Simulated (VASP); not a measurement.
A run of VASP 6.6.1 is set up as follows.

Contents of INCAR:

```
SYSTEM = WC
ALGO = Normal
EDIFF = 1E-7
ENCUT = 520
GGA = PE
ISIF = 2
ISMEAR = -1
LASPH = .True.
LCHARG = .True.
LELF = .True.
LREAL = Auto
LVHAR = .True.
LWAVE = .False.
NBANDS = 86
NELM = 100
PREC = Accurate
SIGMA = 0.36
```

Contents of KPOINTS:

```
k-points
0
Gamma
  2 2 2
  0 0 0
```

Contents of POSCAR:

```
WC
1.0
   -2.9414970000     -5.0948210000      0.0000000000
    4.4770460000     -2.5848240000      0.0000000000
    0.0000000000      0.0000000000      5.9613210000
W C
8 8
Direct
    0.7343682294      0.5173370887      0.0285507189
    0.7838331658      0.5092069426      0.5478315964
    0.5309121677     -0.0243739849      0.0136211420
    0.4923600526     -0.0156630918      0.5096185896
    0.2690601268      0.3973913951      0.0145940807
    0.2653606218      0.5459308376      0.5119335127
    0.0130069129     -0.0474956488      0.0348412709
   -0.0152988714      0.0340622848      0.5073372160
    0.5391242390      0.6863749739      0.2736977257
    0.5502238523      0.7033391685      0.7589760726
    0.2158172010      0.1732226225      0.2588687977
    0.2960988378      0.1137522025      0.7665247350
    0.0015394318      0.6767025030      0.2552286649
    0.0570501745      0.6602149983      0.7758012025
    0.7397621238      0.2138034918      0.3000006207
    0.7424551314      0.1403670057      0.7464788425
```

Potentials or basis: VASP PAW PBE potentials, release 64 (W_sv, C).

Run with:

```console
$ cat potpaw_PBE.64/W_sv/POTCAR potpaw_PBE.64/C/POTCAR > POTCAR
$ mpirun -np 1 vasp_std > vasp.out
```

**Question.** What does it give for the pressure?

**Answer.** -0.4 GPa.

**Question.** Predict the largest force.

**Answer.** 8.003 eV/Å.

**Question.** Estimate the band gap on the k mesh.

**Answer.** Zero (bands 72 and 73 overlap by 0.03 eV).

Stress tensor (GPa, compression positive):
```
  7.43  -2.55   0.80
 -2.55   2.87   5.44
  0.80   5.44 -11.49
```

Caveat: the k points lie up to 0.61 Å⁻¹ apart; the atoms stand as in a frame of molecular dynamics; so wide a smearing shifts energies and pressures; spin-orbit coupling is left out, which moves the levels of the heavy elements; forces of over 1 eV/Å act on the atoms, so gaps and moduli don't describe the material at rest.

Cost: the PBE single point behind this (16 atoms in its input) needed 4.9 min on one MPI rank of Intel Xeon Platinum 8259CL (Skylake/Cascade Lake). The host was shared with other jobs.
